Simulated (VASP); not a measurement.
Write the native input for VASP 6.6.1 that does the following.

- Task: single point
- Functional: PBE
- Potentials or basis: VASP PAW PBE potentials, release 64 (B, Ru_pv)
- Cutoff: 500 eV
- k mesh: 6 × 6 × 2
- Occupations: gaussian, width 0.2 eV
- Spin: no spin polarisation
- Dipole correction: no
- Further INCAR settings: ALGO = Normal; EDIFF = 1e-06; NBANDS = 32

The structure of B2Ru3 lies in POSCAR:

```
B2Ru3
1.0
    3.0172183684      0.0000000000      0.0000000000
   -1.5086091842      2.6129877558      0.0000000000
    0.0000000000      0.0000000000      7.0795881584
B Ru
2 3
Direct
    0.3333333333      0.6666666667      0.0000000000
    0.6666666667      0.3333333333      0.0000000000
    0.0000000000      0.0000000000      0.1953506709
    0.0000000000      0.0000000000      0.8046493291
    0.3333333333      0.6666666667      0.5000000000
```

These files were run (other wordings do the same):

INCAR

```
SYSTEM = B2Ru3
PREC = Accurate
ENCUT = 500
EDIFF = 1E-6
ISMEAR = 0
SIGMA = 0.2
LREAL = .False.
LASPH = .True.
NELM = 120
ALGO = Normal
ISIF = 2
LWAVE = .False.
LCHARG = .True.
GGA = PE
LELF = .True.
LVHAR = .True.
NBANDS = 32
GGA_COMPAT = .False.
```

KPOINTS

```
regular mesh
0
Gamma
  6 6 2
  0 0 0
```

Potentials or basis: VASP PAW PBE potentials, release 64 (B, Ru_pv).

Launch:

```console
$ cat potpaw_PBE.64/B/POTCAR potpaw_PBE.64/Ru_pv/POTCAR > POTCAR
$ mpirun -np 1 vasp_std > vasp.out
```

Results of the run:

| Property | Result |
| --- | --- |
| Pressure | 0.2 GPa |
| Largest force | 0.089 eV/Å |
| Band gap on the k mesh | zero (bands 24 and 25 overlap by 1.49 eV) |

Caveat: the k points lie up to 0.44 Å⁻¹ apart, too coarse for converged energies and pressures of a metal.

Run time: 53 s on 1 thread of Intel Xeon 8259CL, with other jobs on the host, peak memory 0.18 GiB.
